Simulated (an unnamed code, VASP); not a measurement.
## Two plane-wave programs on Pb

```
CELL_PARAMETERS angstrom
0.00000 3.33148 3.33148
3.33148 0.00000 3.33148
3.33148 3.33148 0.00000
ATOMIC_POSITIONS crystal
Pb 0.12500 0.12500 0.12500
Pb 0.87500 0.87500 0.87500
```

Alike in both runs: task single point; functional r2SCAN; k mesh 9 × 9 × 9; occupations fermi-dirac, width 0.1 eV; no spin polarisation.

```csv
,VASP,unnamed code
version,VASP 6.6.1,unnamed code
potentials or method,"VASP PAW PBE potentials, release 64 (Pb_d)","plane waves (500 eV) with PAW, scalar-relativistic"
plane-wave cutoff (eV),520,500
valence electrons in the cell,28,28
```

|  | VASP | unnamed code | unnamed code less VASP |
| --- | --- | --- | --- |
| pressure (GPa) | 5.2 | 5.2 | +0.01 |

VASP's potentials were made for PBE, not for r2SCAN.

Spin-orbit coupling is off throughout.

Time and hardware:

- unnamed code: 11 s of wall time on 1 thread of an Intel Xeon Platinum 8259CL (Skylake/Cascade Lake), started by `dft run input.yaml --threads 1 --pin off --max-ram 3584MiB --backend cpu --events-out ev --progress --plain --runs-dir out`.

Each time is that of a single run on a host shared with other jobs, which can slow it. A time includes anything else that the run computed. The unnamed code was a development build. These times show the scale of the cost.
